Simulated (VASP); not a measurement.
Wanted: the native input for a VASP 6.6.1 run.

```
Task                   : single point
Functional             : PBE
Potentials or basis    : VASP PAW PBE potentials, release 64 (Ga_d, As)
Cutoff                 : 500 eV
k mesh                 : 2 × 2 × 3
Occupations            : fermi-dirac, width 0.1 eV
Spin                   : no spin polarisation
Dipole correction      : no
Further INCAR settings : LREAL = Auto; ALGO = Normal; EDIFF = 1e-06; NBANDS = 186
```

The structure of GaAs lies in POSCAR:

```
GaAs
1.0
    0.0000000000      8.6252730000      8.6252730000
    8.6252730000      0.0000000000      8.6252730000
    5.7501820000      5.7501820000      0.0000000000
Ga As
18 18
Direct
    0.0076670000     -0.0021740000      0.0019420000
   -0.0013600000     -0.0024640000      0.4947140000
   -0.0029730000      0.3347170000     -0.0026930000
   -0.0024380000      0.3342130000      0.5011310000
   -0.0050420000      0.6714000000     -0.0062250000
   -0.0008090000      0.6682500000      0.4821210000
    0.3379260000     -0.0036290000     -0.0010480000
    0.3277310000      0.0073370000      0.5028330000
    0.3294200000      0.3343010000     -0.0111690000
    0.3292070000      0.3387270000      0.5044180000
    0.3327120000      0.6629310000      0.0007680000
    0.3355030000      0.6652500000      0.5035940000
    0.6627080000     -0.0001060000     -0.0038030000
    0.6590390000     -0.0005710000      0.4986080000
    0.6684540000      0.3321610000     -0.0000560000
    0.6676470000      0.3399550000      0.5046960000
    0.6683280000      0.6732200000     -0.0069160000
    0.6689770000      0.6709890000      0.5106090000
    0.0838140000      0.0860720000      0.1181030000
    0.0805660000      0.0816530000      0.6235890000
    0.0728470000      0.4205710000      0.1230720000
    0.0835060000      0.4138650000      0.6259420000
    0.0826560000      0.7500630000      0.1260770000
    0.0825670000      0.7490510000      0.6222280000
    0.4095600000      0.0838020000      0.1163420000
    0.4162060000      0.0834640000      0.6172070000
    0.4171340000      0.4104780000      0.1249510000
    0.4145180000      0.4099480000      0.6204340000
    0.4195270000      0.7493840000      0.1221830000
    0.4151750000      0.7549490000      0.6229620000
    0.7464450000      0.0824850000      0.1281070000
    0.7490920000      0.0855920000      0.6178470000
    0.7488590000      0.4151660000      0.1217800000
    0.7524680000      0.4181600000      0.6220720000
    0.7524260000      0.7530490000      0.1259280000
    0.7540580000      0.7552350000      0.6262610000
```

One way to write it, as run:

INCAR

```
ALGO     = Normal         # electronic algorithm
EDIFF    = 1E-6           # SCF threshold, eV
ENCUT    = 500            # plane-wave cutoff, eV
GGA      = PE             # functional
GGA_COMPAT= F            
ISIF     = 2              # what is computed and relaxed
ISMEAR   = -1             # smearing method
KPAR     = 4            
LASPH    = T              # aspherical terms in the spheres
LCHARG   = F              # write CHGCAR
LREAL    = Auto         
LWAVE    = F              # write WAVECAR
NBANDS   = 186            # bands
NELM     = 120            # most SCF steps
PREC     = Accurate       # precision mode
SIGMA    = 0.1            # smearing width, eV
```

KPOINTS

```
k-points
0
Gamma
  2 2 3
```

Potentials or basis: VASP PAW PBE potentials, release 64 (Ga_d, As).

The run is started by

```sh
$ cat potpaw_PBE.64/Ga_d/POTCAR potpaw_PBE.64/As/POTCAR > POTCAR
$ mpirun -np 4 vasp_std > vasp.out
```

It gave:

```
Pressure      : 0.3 GPa
Largest force : 1.719 eV/Å
```

Caveat: forces of over 1 eV/Å act on the atoms, so gaps and moduli don't describe the material at rest.

Run time: 10 min on 4 MPI ranks on Intel(R) Xeon(R) Platinum 8488C (Sapphire Rapids), on a shared host, peak memory 1.4 GiB a rank.
